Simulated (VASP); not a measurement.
# Sb (Fm-3m) in VASP: relaxation of cell and atoms with PBEsol

Aim: the relaxation of cell and atoms of Sb with PBEsol.

Program: VASP 6.6.1. These are calculated values, not measurements. Logs are shortened: lines on timing, memory, paths and dates and some standing lists are left out, and cuts for length are marked.

**1. The cell of the first run**

The structure is cubic, space group Fm-3m (No. 225). Conventional cell: a = 4.856 Å, b = 4.856 Å, c = 4.856 Å, α = 90.00°, β = 90.00°, γ = 90.00°. Within 4.5 Å of Sb (site symmetry m-3m) lie 12 Sb at 3.43 Å.

This isn't the form of Sb at room conditions, which is rhombohedral.

**2. Relaxation of cell and atoms, PBEsol, non-collinear spin, zero start, spin-orbit coupling**

Contents of INCAR:

```
PREC     = Accurate       # precision mode
ENCUT    = 500            # plane-wave cutoff, eV
EDIFF    = 1E-7           # SCF threshold, eV
ISMEAR   = -1             # smearing method
SIGMA    = 0.1            # smearing width, eV
LREAL    = False          # projectors in reciprocal space
LASPH    = True           # aspherical terms in the spheres
NELM     = 200            # most SCF steps
ALGO     = Normal         # electronic algorithm
ISIF     = 3              # what is computed and relaxed
LWAVE    = False          # write WAVECAR
LCHARG   = False          # write CHGCAR
MAGMOM   = 0 0 0          # initial moments
LORBIT   = 11             # projections on sites
LSORBIT  = True           # spin-orbit coupling
GGA_COMPAT= False        
LORBMOM  = True         
GGA      = PS             # functional
IBRION   = 2              # ionic algorithm
NSW      = 60             # ionic steps
EDIFFG   = -0.01          # ionic threshold
NELMIN   = 4
```

Contents of KPOINTS:

```
Automatic mesh
0
Gamma
  6 6 6
```

Contents of POSCAR:

```
Sb
1.0
    0.0000000000      2.4281210000      2.4281210000
    2.4281210000      0.0000000000      2.4281210000
    2.4281210000      2.4281210000      0.0000000000
Sb
1
Direct
    0.0000000000      0.0000000000      0.0000000000
```

Potentials or basis: VASP PAW PBE potentials, release 64 (Sb).

Run with:

```console
cat potpaw_PBE.64/Sb/POTCAR > POTCAR
mpirun -np 1 vasp_ncl > vasp.out
```

OUTCAR:

```text
PREC = Accurate
   ENCUT = 500
   EDIFF = 1E-7
   ISMEAR = -1
   LREAL = False
   LASPH = True
   NELM = 200
   ISIF = 3
   LORBIT = 11
   LSORBIT = True
   GGA = PS
   IBRION = 2
   NSW = 60
   EDIFFG = -0.01
   NELMIN = 4

 ion  position               nearest neighbor table
   1  0.000  0.000  0.000-

  LATTYP: Found a face centered cubic cell.
 ALAT       =     4.8562420000

  Lattice vectors:

 A1 = (   0.0000000000,   2.4281210000,   2.4281210000)
 A2 = (   2.4281210000,   0.0000000000,   2.4281210000)
 A3 = (   2.4281210000,   2.4281210000,   0.0000000000)

Analysis of symmetry for initial positions (statically):
=====================================================================
 Subroutine PRICEL returns:
 Original cell was already a primitive cell.

 Routine SETGRP: Setting up the symmetry group for a
 face centered cubic supercell.

 Subroutine GETGRP returns: Found 48 space group operations
 (whereof 48 operations were pure point group operations)
 out of a pool of 48 trial point group operations.

The static configuration has the point symmetry O_h .

Analysis of symmetry for dynamics (positions and initial velocities):
=====================================================================
 Subroutine PRICEL returns:
 Original cell was already a primitive cell.

 Routine SETGRP: Setting up the symmetry group for a
 face centered cubic supercell.

 Subroutine GETGRP returns: Found 48 space group operations
 (whereof 48 operations were pure point group operations)
 out of a pool of 48 trial point group operations.

The dynamic configuration has the point symmetry O_h .

Analysis of structural, dynamic, and magnetic symmetry:
=====================================================================
 Subroutine PRICEL returns:
 Original cell was already a primitive cell.

 Routine SETGRP: Setting up the symmetry group for a
 face centered cubic supercell.

 Subroutine GETGRP returns: Found 48 space group operations
 (whereof 48 operations were pure point group operations)
 out of a pool of 48 trial point group operations.

The overall configuration has the point symmetry O_h .

 Subroutine INISYM returns: Found 48 space group operations
 (whereof 48 operations are pure point group operations),
 and found     1 'primitive' translations

----------------------------------------------------------------------------------------

                                     Primitive cell

  volume of cell :      28.6313

  direct lattice vectors                    reciprocal lattice vectors
     0.000000000  2.428121000  2.428121000    -0.205920545  0.205920545  0.205920545
     2.428121000  0.000000000  2.428121000     0.205920545 -0.205920545  0.205920545
     2.428121000  2.428121000  0.000000000     0.205920545  0.205920545 -0.205920545

  length of vectors
     3.433881649  3.433881649  3.433881649     0.356664847  0.356664847  0.356664847

  position of ions in fractional coordinates (direct lattice)
     0.000000000  0.000000000  0.000000000

  ion indices of the primitive-cell ions
   primitive index   ion index
                 1           1

----------------------------------------------------------------------------------------

 KPOINTS: Automatic mesh

Automatic generation of k-mesh.
 Grid dimensions read from file:
 generate k-points for:    6    6    6

 Generating k-lattice:

  Cartesian coordinates                     Fractional coordinates (reciprocal lattice)
    -0.034320091  0.034320091  0.034320091     0.166666667  0.000000000  0.000000000
     0.034320091 -0.034320091  0.034320091     0.000000000  0.166666667  0.000000000
     0.034320091  0.034320091 -0.034320091     0.000000000  0.000000000  0.166666667

  Length of vectors
     0.059444141  0.059444141  0.059444141

  Shift w.r.t. Gamma in fractional coordinates (k-lattice)
     0.000000000  0.000000000  0.000000000

[... 33 lines left out ...]
   ISTART =      0    job   : 0-new  1-cont  2-samecut
   ICHARG =      2    charge: 1-file 2-atom 10-const
   ISPIN  =      1    spin polarized calculation?
   LNONCOLLINEAR =      T non collinear calculations
   LSORBIT =      T    spin-orbit coupling
   LASPH  =      T    aspherical Exc in radial PAW
   ENCUT  =  500.0 eV  36.75 Ry    6.06 a.u.   6.26  6.26  6.26*2*pi/ulx,y,z
   NELM   =    200;   NELMIN=  4; NELMDL= -5     # of ELM steps
   EDIFF  = 0.1E-06   stopping-criterion for ELM
   LREAL  =      F    real-space projection
   EDIFFG = -.1E-01   stopping-criterion for IOM
   NSW    =     60    number of steps for IOM
   IBRION =      2    ionic relax: 0-MD 1-quasi-New 2-CG
   NFREE  =      1    steps in history (QN), initial steepest desc. (CG)
   ISIF   =      3    stress and relaxation
   ISYM   =      2    0-nonsym 1-usesym 2-fastsym
   POTIM  = 0.5000    time-step for ionic-motion
   TEBEG  =    0.0;   TEEND  =   0.0 temperature during run
   PSTRESS=    0.0 pullay stress
   NELECT =       5.0000    total number of electrons
   NUPDOWN=      -1.0000    fix difference up-down
   EMIN   =  10.00;   EMAX   =-10.00  energy-range for DOS
   EFERMI =   0.00;   METHOD = LEGACY
   ISMEAR =    -1;   SIGMA  =   0.10  broadening in eV -4-tet -1-fermi 0-gaus
   EFERMI_NEDOS =   21; number of points for ismear=-14 and -15
   IALGO  =     38    algorithm
   IMIX   =      4    mixing-type and parameters
     AMIX     =   0.40;   BMIX     =  1.00
     AMIX_MAG =   1.60;   BMIX_MAG =  1.00
  volume/ion in A,a.u.               =      28.63       193.21
  Fermi-wavevector in a.u.,A,eV,Ry     =   0.915063  1.729219 11.392716  0.837341
  Thomas-Fermi vector in A             =   2.039762
   LORBIT       =     11    0 simple, 1 ext, 2 COOP (PROOUT), +10 PAW based schemes
   GGA     = PS    functional components
   LHFCALC =     F    Hartree Fock is set to
   AEXX    =    0.0000 exact exchange contribution
   IVDW    =     0    specifies the selected vdW correction
   LEPSILON=     F    determine dielectric tensor
   LRPA    =     F    only Hartree local field effects (RPA)
 conjugate gradient relaxation of ions
  energy-cutoff  :      500.00
  volume of cell :       28.63
 maximum number of plane-waves:      1490
 NGX is ok and might be reduce to    28

--------------------------------------- Ionic step        1  -------------------------------------------

 number of electron       5.0000000 magnetization      -0.0000000     -0.0000000     -0.0000000

 number of electron       5.0000000 magnetization       0.0000000      0.0000000      0.0000000

 Free energy of the ion-electron system (eV)
  ---------------------------------------------------
  ext. energy  EPLUGINS =         0.00000000
  ---------------------------------------------------
  free energy    TOTEN  =        -4.38596346 eV

  energy without entropy =       -4.35671920  energy(sigma->0) =       -4.37134133

------------------------ aborting loop because EDIFF is reached ----------------------------------------

  FORCE on cell =-STRESS in cart. coord.  units (eV):
  Direction    XX          YY          ZZ          XY          YZ          ZX
  --------------------------------------------------------------------------------------
  -------------------------------------------------------------------------------------
  Total       -0.8435705     -0.8435705     -0.8435705     -0.0000000     -0.0000000      0.0000000
  in kB      -47.2053228    -47.2053228    -47.2053228     -0.0000000     -0.0000000      0.0000000
  external PRESSURE =     -47.2053228 kB  Pullay stress =       0.0000000 kB
[... 61 lines left out ...]
 number of electron       5.0000000 magnetization       0.0000000     -0.0000000      0.0000000

 number of electron       5.0000000 magnetization      -0.0000000     -0.0000000      0.0000000

 Free energy of the ion-electron system (eV)
  ---------------------------------------------------
  ext. energy  EPLUGINS =         0.00000000
  ---------------------------------------------------
  free energy    TOTEN  =        -4.42344215 eV

  energy without entropy =       -4.39218137  energy(sigma->0) =       -4.40781176

 E-fermi :   8.8622     XC(G=0): -10.4386

 val. band max:        8.8312722285   @ k =   0.5000   0.5000   0.0000
 cond. band min:       8.9236583556   @ k =  -0.3333   0.3333   0.1667
 fundamental gap:      0.0923861272
 Fermi energy:         8.8621896774

 k-point     1 :       0.0000    0.0000    0.0000
  band No.  band energies     occupation
      1      -4.4266      1.00000
      2      -4.4266      1.00000
      3      13.3806      0.00000
      4      13.3806      0.00000
      5      14.6008      0.00000
      6      14.6008      0.00000
      7      14.6008      0.00000
      8      14.6008      0.00000
      9      18.6841      0.00000
     10      18.6841      0.00000
     11      18.6841      0.00000
     12      18.6841      0.00000
[... 251 lines left out ...]
  FREE ENERGIE OF THE ION-ELECTRON SYSTEM (eV)
  ---------------------------------------------------
  free  energy   TOTEN  =        -4.4234421549 eV

  energy  without entropy=       -4.3921813704  energy(sigma->0) =       -4.40781176

 reached required accuracy - stopping structural energy minimisation

 orbital moment (x)

 # of ion     p       d       tot
 ----------------------------------------
  1         0.000   0.000   0.000
 ----------------------------------------
            0.000   0.000   0.000

 orbital moment (y)

 # of ion     p       d       tot
 ----------------------------------------
  1         0.000  -0.000  -0.000
 ----------------------------------------
            0.000  -0.000  -0.000

 orbital moment (z)

 # of ion     p       d       tot
 ----------------------------------------
  1         0.000   0.000   0.000
 ----------------------------------------
            0.000   0.000   0.000

 Spin-Orbit-Coupling matrix elements

 Ion:    1  E_soc:     -0.1461445
 l=   1
     0.0000000    -0.0241082    -0.0241082
    -0.0241082     0.0000000    -0.0241082
    -0.0241082    -0.0241082     0.0000000
 l=   2
     0.0000000    -0.0000709     0.0000000    -0.0000709    -0.0001784
    -0.0000709     0.0000000    -0.0001338    -0.0000709    -0.0000446
     0.0000000    -0.0001338     0.0000000    -0.0001338     0.0000000
    -0.0000709    -0.0000709    -0.0001338     0.0000000    -0.0000446
    -0.0001784    -0.0000446     0.0000000    -0.0000446     0.0000000
 l=   3
     0.0000000     0.0000000     0.0000000     0.0000000     0.0000000     0.0000000     0.0000000
     0.0000000     0.0000000     0.0000000     0.0000000     0.0000000     0.0000000     0.0000000
     0.0000000     0.0000000     0.0000000     0.0000000     0.0000000     0.0000000     0.0000000
     0.0000000     0.0000000     0.0000000     0.0000000     0.0000000     0.0000000     0.0000000
     0.0000000     0.0000000     0.0000000     0.0000000     0.0000000     0.0000000     0.0000000
     0.0000000     0.0000000     0.0000000     0.0000000     0.0000000     0.0000000     0.0000000
     0.0000000     0.0000000     0.0000000     0.0000000     0.0000000     0.0000000     0.0000000

 total charge

# of ion       s       p       d       tot
------------------------------------------
    1        1.259   1.042   0.042   2.343

 magnetization (x)

# of ion       s       p       d       tot
------------------------------------------
    1        0.000   0.000  -0.000  -0.000

 magnetization (y)

# of ion       s       p       d       tot
------------------------------------------
    1        0.000  -0.000  -0.000  -0.000

 magnetization (z)

# of ion       s       p       d       tot
------------------------------------------
    1       -0.000  -0.000  -0.000  -0.000
```

It took 70 s on 1 thread of Intel Xeon 8481C, shared host; peak memory 0.24 GiB.

Results:

* Free energy: -4.4234 eV
* Relaxed volume: 26.27 Å³/atom
* Relaxed cell: a = 3.337 Å, b = 3.337 Å, c = 3.337 Å, α = 60.00°, β = 60.00°, γ = 60.00°
* Space group after relaxing (to 0.1 Å): Fm-3m (No. 225)
* Energy gained by relaxing: 37.5 meV/atom
* Ionic steps: 3
* Pressure after relaxing: 0.0 GPa
* Net moment: 0.00 μB per cell
* Valence electrons inside the program's atomic spheres: Sb 2.34

Step by step:
| step | energy change (eV) | largest force (eV/Å) | pressure (GPa) | volume (Å³) |
| --- | --- | --- | --- | --- |
| 1 | 0.0000 | 0.0000 | -4.72 | 28.63 |
| 2 | -0.0292 | 0.0000 | 2.74 | 25.28 |
| 3 | -0.0375 | 0.0000 | 0.01 | 26.27 |

Final structure:
```yaml
crystal:
  lattice:
    - [0.00000, 2.35944, 2.35944]
    - [2.35944, 0.00000, 2.35944]
    - [2.35944, 2.35944, 0.00000]
  atoms:
    - { symbol: Sb, position: [0.00000, 0.00000, 0.00000] }
```

Moments on the atoms (μB; x, y, z):
```
Sb  0.00 0.00 0.00
```

Caveat: the k points lie up to 0.38 Å⁻¹ apart in the final cell; the PAW data sets were made with another functional, which shifts forces and pressure a little.
